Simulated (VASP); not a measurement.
Write the native input for VASP 6.6.1 that does the following.

* Task: relaxation of cell and atoms
* Functional: PBE
* Potentials or basis: VASP PAW PBE potentials, release 64 (Bi_d, O)
* Cutoff: 600 eV
* k mesh: 4 × 4 × 4
* Occupations: gaussian, width 0.2 eV
* Spin: no spin polarisation
* Dipole correction: no
* Further INCAR settings: ALGO = Normal; EDIFF = 1e-07; IBRION = 2; EDIFFG = -0.08; NSW = 36; ISIF = 3

The structure of BiO4 lies in POSCAR:

```
BiO4
1.0
    4.0548439100      0.0000000000      0.0000000000
    0.0000000000      4.0548439100      0.0000000000
    0.0000000000      0.0000000000      4.0548439100
Bi O
1 4
Direct
    0.0000000000      0.0000000000      0.0000000000
    0.5000000000      0.0000000000      0.0000000000
    0.0000000000      0.5000000000      0.0000000000
    0.0000000000      0.0000000000      0.5000000000
    0.5000000000      0.5000000000      0.5000000000
```

The cell was generated, and may not be a known phase.

These files were run (other wordings do the same):

INCAR

```
  PREC = Accurate
  ENCUT = 600
  EDIFF = 1E-7
  ISMEAR = 0
  SIGMA = 0.2
  LREAL = F
  LASPH = T
  NELM = 120
  ALGO = Normal
  ISIF = 3
  LWAVE = F
  LCHARG = F
  GGA = PE
  IBRION = 2
  NSW = 36
  EDIFFG = -0.08
  GGA_COMPAT = F
  NELMIN = 4
```

KPOINTS

```
regular mesh
0
Gamma
  4 4 4
```

Potentials or basis: VASP PAW PBE potentials, release 64 (Bi_d, O).

The run is started by

```console
$ cat potpaw_PBE.64/Bi_d/POTCAR potpaw_PBE.64/O/POTCAR > POTCAR
$ mpirun -np 1 vasp_std > vasp.out
```

It gave:

```yaml
Relaxed_volume: 14.58 Å³/atom
Relaxed_cell: a = 4.177 Å, b = 4.177 Å, c = 4.177 Å, α = 90.00°, β = 90.00°, γ = 90.00°
Space_group_after_relaxing_to_0.1_Å: Pm-3m (No. 221)
Energy_gained_by_relaxing: 34.4 meV/atom
Ionic_steps: 3
Pressure_after_relaxing: 0.1 GPa
Band_gap_on_the_k_mesh: zero (an odd number of electrons rules out a gap without spin polarisation)
```

Caveat: the k points lie up to 0.38 Å⁻¹ apart in the final cell, too coarse for converged energies and pressures of a metal; spin-orbit coupling is left out, which moves the levels of the heavy elements; an odd number of electrons without spin polarisation forces a metal; a magnetic or distorted state may lie lower.

It took 42 s on 1 thread of Intel Xeon 8481C, with other jobs on the host, peak memory 0.19 GiB.
